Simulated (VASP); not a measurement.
A run of VASP 6.6.1 is set up as follows.

File POSCAR:

```
RbAgBr2
1.0
    2.1753480290      1.2559377701      7.1705502696
   -2.1753480290      1.2559377701      7.1705502696
    0.0000000000     -2.5118755403      7.1705502696
Rb Ag Br
1 1 2
Direct
    1.0000000000      0.0000000000      0.0000000000
    0.5000000000      0.5000000000      0.5000000000
    0.2335097426      0.2335097426      0.2335097426
    0.7664902574      0.7664902574      0.7664902574
```

INCAR.step1

```
ALGO     = Normal         # electronic algorithm
EDIFF    = 1E-4           # SCF threshold, eV
ENCUT    = 520            # plane-wave cutoff, eV
GGA      = PE             # functional
ISMEAR   = 0              # smearing method
LASPH    = True           # aspherical terms in the spheres
LCHARG   = False          # write CHGCAR
LREAL    = False          # projectors in reciprocal space
LWAVE    = True           # write WAVECAR
NBANDS   = 25             # bands
NELM     = 80             # most SCF steps
PREC     = Accurate       # precision mode
SIGMA    = 0.01           # smearing width, eV
```

Contents of INCAR.step2:

```
ALGO     = Normal         # electronic algorithm
EDIFF    = 1E-7           # SCF threshold, eV
ENCUT    = 520            # plane-wave cutoff, eV
ISIF     = 2              # what is computed and relaxed
ISMEAR   = 0              # smearing method
ISTART   = 1            
LASPH    = True           # aspherical terms in the spheres
LCHARG   = False          # write CHGCAR
LMIXTAU  = True         
LREAL    = False          # projectors in reciprocal space
LWAVE    = False          # write WAVECAR
METAGGA  = R2SCAN         # meta-GGA
NBANDS   = 25             # bands
NELM     = 80             # most SCF steps
PREC     = Accurate       # precision mode
SIGMA    = 0.01           # smearing width, eV
```

KPOINTS

```
k-points
0
Gamma
  6 6 6
```

Potentials or basis: VASP PAW PBE potentials, release 64 (Rb_sv, Ag, Br).

Run with:

```bash
$ cat potpaw_PBE.64/Rb_sv/POTCAR potpaw_PBE.64/Ag/POTCAR potpaw_PBE.64/Br/POTCAR > POTCAR
$ cp INCAR.step1 INCAR
$ mpirun -np 1 vasp_std > vasp.out
$ cp INCAR.step2 INCAR
$ mpirun -np 1 vasp_std > vasp.out
```

Problem. What does it give for the pressure?

Solution. 1.9 GPa.

Problem. Predict the largest force.

Solution. 0.048 eV/Å.

Forces in eV/Å, atoms in the order of the input:
```
Rb   0.000  0.000  0.000
Ag   0.000  0.000  0.000
Br   0.000  0.000  0.048
Br   0.000  0.000 -0.048
```

Caveat: the PAW data sets were made with another functional, which shifts forces and pressure a little.

Timing: the r2SCAN single point behind this (4 atoms in its input) needed 14 min (wall time) on one MPI rank of virtual AMD Turin. The host was shared, so the time is rough.
